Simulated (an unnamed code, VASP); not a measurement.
## B: VASP beside the unnamed code

File INCAR:

```
SYSTEM = B
  PREC = Accurate
  ENCUT = 910
  EDIFF = 1E-7
  ISMEAR = -1
  SIGMA = 0.1
  LREAL = .FALSE.
  LASPH = .TRUE.
  NELM = 120
  ALGO = Normal
  ISIF = 3
  LWAVE = .FALSE.
  LCHARG = .FALSE.
  GGA = RP
  IBRION = 2
  NSW = 80
  EDIFFG = -0.01
  GGA_COMPAT = .FALSE.
  NELMIN = 4
```

File KPOINTS:

```
regular mesh
0
G
  17 17 9
  0 0 0
```

File POSCAR:

```
B
1.0
    2.1005919712      0.0000000000      0.0000000000
   -1.0502959856      1.8191660100      0.0000000000
    0.0000000000      0.0000000000      3.4302666889
B
2
Direct
    0.3333333333      0.6666666667      0.2500000000
    0.6666666667      0.3333333333      0.7500000000
```

Input for the unnamed code:

```yaml
crystal:
  lattice:
    - [2.1005919712, 0.0, 0.0]
    - [-1.0502959856, 1.81916601, 0.0]
    - [0.0, 0.0, 3.4302666889]
  atoms:
    - { symbol: B, position: [0.3333333333, 0.6666666667, 0.25] }
    - { symbol: B, position: [0.6666666667, 0.3333333333, 0.75] }
hamiltonian:
  xc: rpbe
  pseudopotentials:
    kind: paw
    paw:
      B: "pseudopotentials/B.paw"
basis:
  ecutwfc: 420
  fft_grid_basis: typed
kpoints:
  mp_grid: { grid: [17, 17, 9], shift: [0, 0, 0] }
magnetization:
  spin_polarized: false
scf:
  occupations: { method: fermi_dirac, width: 0.1 }
relax:
  max_steps: 60
  f_tol: 0.01
  cell: {}
```

Alike in both runs: task relaxation of cell and atoms; functional RPBE; k mesh 17 × 17 × 9; occupations fermi-dirac, width 0.1 eV; no spin polarisation.

|  | VASP | unnamed code |
| --- | --- | --- |
| version | VASP 6.6.1 | unnamed code |
| potentials or method | VASP PAW PBE potentials, release 64 (B_h), cutoff 910 eV | plane waves (420 eV) with PAW, scalar-relativistic |
| valence electrons in the cell | 6 | 6 |

The unnamed code gave:

| Quantity | Value |
| --- | --- |
| relaxed volume (Å³/atom) | 13.72 |
| relaxed cell length with the largest relative difference (Å) | 10.657 |

Question: Estimate VASP's values.

Answer: Relaxed volume (Å³/atom): 7.73; relaxed cell length with the largest relative difference (Å): 6.018.

VASP's potentials were made for PBE, not for RPBE. One of these differences is far larger than is usual between the two programs; its cause wasn't traced.

Noted on VASP's run: the volume moved by over 15 %.
